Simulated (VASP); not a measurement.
Au: single point with PBEsol

The system is Au.

```xyz
1
Lattice="-1.6573 1.6076 1.6573 1.6573 -1.6076 1.6573 1.6573 1.6076 -1.6573" Properties=species:S:1:pos:R:3 pbc="T T T"
Au    0.0000    0.0000    0.0000
```

This cell differs from its parent crystal: strain -0.0300 x Voigt [0, 1, 0, 0, 0, 0].

```yaml
Program: VASP 6.6.1
Task: single point
Functional: PBEsol
Potentials_or_basis: VASP PAW PBE potentials, release 64 (Au)
Cutoff: 520 eV
k_mesh: 20 × 20 × 20
Occupations: gaussian, width 0.15 eV
Spin: no spin polarisation
Dipole_correction: no
Further_INCAR_settings: ALGO = Normal; EDIFF = 1e-06; NBANDS = 12
```

```yaml
Pressure: -5.8 GPa
Band_gap_on_the_k_mesh: zero (an odd number of electrons rules out a gap without spin polarisation)
```

Stress tensor (GPa, compression positive):
```
-5.74  0.00  0.00
 0.00 -5.88  0.00
 0.00  0.00 -5.74
```

Levels at points of the mesh, in eV from the Fermi level:
```tsv
k point	band 2	band 3	band 4	band 5	band 6	band 7	band 8	band 9	band 10	band 11
(0.00, 0.00, 0.00)	-4.82	-4.63	-4.63	-2.98	-2.75	16.28	16.28	16.83	23.32	23.32
(0.50, 0.00, 0.00)	-5.80	-2.96	-2.59	-1.39	-0.51	3.41	12.16	13.37	20.97	21.56
(0.00, 0.50, 0.00)	-5.59	-3.16	-2.73	-1.43	-0.68	3.16	12.59	14.07	21.91	21.98
(0.50, 0.50, 0.50)	-6.54	-1.79	-1.79	-1.72	5.90	5.90	6.78	9.21	15.28	15.94
```

It took 29 s on 1 thread of Intel(R) Xeon(R) 6975P-C (Granite Rapids) (shared host), peak memory 0.25 GiB.

Caveat: the cell differs from its parent crystal (strain -0.0300 x Voigt [0, 1, 0, 0, 0, 0]); the cell stands under tension; the PAW data sets were made with another functional, which shifts forces and pressure a little; spin-orbit coupling is left out, which moves the levels of the heavy elements.
